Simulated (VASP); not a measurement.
The system is Co.

```xyz
2
Lattice="2.4715 0.0000 0.0000 -1.2358 2.1404 0.0000 0.0000 0.0000 4.0271" Properties=species:S:1:pos:R:3 pbc="T T T"
Co    0.0000    1.4269    1.0068
Co    1.2358    0.7135    3.0203
```

Program: VASP 6.6.1. Alike in all runs: task single point; level r2SCAN; potentials or basis VASP PAW PBE potentials, release 64 (Co); spin collinear, ferromagnetic start; cell as given; k mesh 15 × 15 × 8; cutoff (eV) 520.

Q: Order these runs on this cell by their pressure, lowest first.
A. smearing fermi-dirac 0.2 eV
B. smearing gaussian 0.1 eV
C. smearing fermi-dirac 0.3 eV

A: B (-1.7 GPa), A (0.4 GPa), C (2.0 GPa).

Caveats: the PAW data sets were made with another functional, which shifts forces and pressure a little; so wide a smearing shifts energies and pressures (at least some runs).

Timing: 3 timed runs behind this (r2SCAN single point; inputs of 2 atoms) needed 3 to 6.2 min of wall time each, on one MPI rank of Intel Xeon 8481C or virtual AMD Turin. The hosts were shared with other jobs, which can slow a run.
